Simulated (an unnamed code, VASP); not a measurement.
## One calculation of CdI2, two programs

```
I Cd
1.0
     4.24056    0.00000    0.00000
    -2.12028    3.67244    0.00000
     0.00000    0.00000   30.72000
I Cd
2 1
Direct
  0.33333 0.66667 0.22774
  0.66667 0.33333 0.34062
  0.00000 0.00000 0.28418
```

Alike in both runs: functional PBE; dispersion D4; k mesh 12 × 12 × 1; occupations gaussian, width 0.03 eV; no spin polarisation.

The unnamed code relaxed the structure, and its values are those at the end. VASP's run is a single point on that final structure, the one shown.

|  | VASP | unnamed code |
| --- | --- | --- |
| version | VASP 6.6.1 | unnamed code |
| potentials or method | VASP PAW PBE potentials, release 64 (I, Cd) | scalar-relativistic, plane waves, PAW |
| plane-wave cutoff (eV) | 400 | 420 |
| valence electrons in the cell | 26 | 54 |

The unnamed code gave:

```
gap on the k mesh at the Fermi level (eV) : 2.45
least direct gap on the mesh (eV)         : 2.68
rms of the force components (eV/Å)        : 0.001
```

Estimate VASP's values.

gap on the k mesh at the Fermi level (eV): 2.44; least direct gap on the mesh (eV): 2.67; rms of the force components (eV/Å): 0.008.

VASP's potentials hold 26 valence electrons a cell and the unnamed code's 54, so a difference there can come from the potentials and not from the codes. The unnamed code's warnings: slab cell height set, structure snapped to symmetry.

Neither program's run includes spin-orbit coupling.

Time and hardware:

|  | unnamed code | VASP |
| --- | --- | --- |
| wall time | 43 s | not given |
| run on | 4 threads | 1 core |
| processor | Intel Xeon Platinum 8259CL (Skylake/Cascade Lake) | Intel Xeon 8259CL |
| launch command | `dft run input.yaml --threads 4 --pin off --max-ram 12288MiB --backend cpu --events-out ev --progress --plain --runs-dir out` | `mpirun -np 1 vasp_std > vasp.out` |

Each run was timed once on a shared host, so it is rough. The unnamed code's time covers its whole relaxation, of 5 steps. The unnamed code was a development build.
